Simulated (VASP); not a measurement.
The system is C.

```xyz
1
Lattice="-1.1841 1.1841 1.1841 1.1841 -1.1841 1.1841 1.1841 1.1841 -1.1841" Properties=species:S:1:pos:R:3 pbc="T T T"
C     0.0000    0.0000    0.0000
```

Base run:

| Property | Result |
| --- | --- |
| Program | VASP 6.6.1 |
| Functional | PBEsol |
| Potentials or basis | VASP PAW PBE potentials, release 64 (C) |
| Cutoff | 600 eV |
| k mesh | 16 × 16 × 16 |
| Occupations | fermi-dirac, width 0.03 eV |
| Spin | no spin polarisation |

Its results: band gap on the k mesh zero (band 2 reaches 17.76 eV, above the bottom of band 3 at 3.60 eV); pressure -7.5 GPa.

The run is repeated on the same cell with these changes: functional from PBEsol to r2SCAN; cutoff from 600 eV to 660 eV. What comes out?

Band gap on the k mesh zero (band 2 reaches 18.47 eV, above the bottom of band 3 at 3.49 eV); pressure 3.1 GPa.

Caveats: the PAW data sets were made with another functional, which shifts forces and pressure a little.

Wall-clock times: PBEsol single point, 7.3 s; r2SCAN single point, 64 s. They ran on one MPI rank of Intel Xeon 8259CL. Launch command: `mpirun -np 1 vasp_std > vasp.out`. This isn't a like-for-like benchmark. The hosts were shared with other jobs.
